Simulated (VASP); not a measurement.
A run of VASP 6.6.1:

The input INCAR:

```
SYSTEM = KTaO3
PREC = Accurate
ENCUT = 600
EDIFF = 1E-6
ISMEAR = 0
SIGMA = 0.01
LREAL = .FALSE.
LASPH = .TRUE.
NELM = 120
ALGO = Normal
ISIF = 2
LWAVE = .FALSE.
LCHARG = .TRUE.
GGA = PS
LELF = .TRUE.
LVHAR = .TRUE.
NBANDS = 27
GGA_COMPAT = .FALSE.
```

KPOINTS

```
Automatic mesh
0
G
  4 4 4
  0 0 0
```

The input POSCAR:

```
KTaO3
1.0
    3.9901309586      0.0000000000      0.0000000000
    0.0000000000      3.9901309586      0.0000000000
    0.0000000000      0.0000000000      3.9901309586
K Ta O
1 1 3
Direct
    0.5000000000      0.5000000000      0.5000000000
    0.0000000000      0.0000000000      0.0000000000
    0.5000000000      0.0000000000      0.0000000000
    0.0000000000      0.5000000000      0.0000000000
    0.0000000000      0.0000000000      0.5000000000
```

Potentials or basis: VASP PAW PBE potentials, release 64 (K_sv, Ta_pv, O).

Launch:

```console
$ cat potpaw_PBE.64/K_sv/POTCAR potpaw_PBE.64/Ta_pv/POTCAR potpaw_PBE.64/O/POTCAR > POTCAR
$ mpirun -np 1 vasp_std > vasp.out
```

Hardware: 1 thread of Intel Xeon 8259CL, with other jobs on the host.

Task: Estimate the wall time of this run.

Result: Run time: 30 s on 1 thread of Intel Xeon 8259CL, on a shared host, peak memory 0.19 GiB. Counts: scf iterations 14, k points 10.
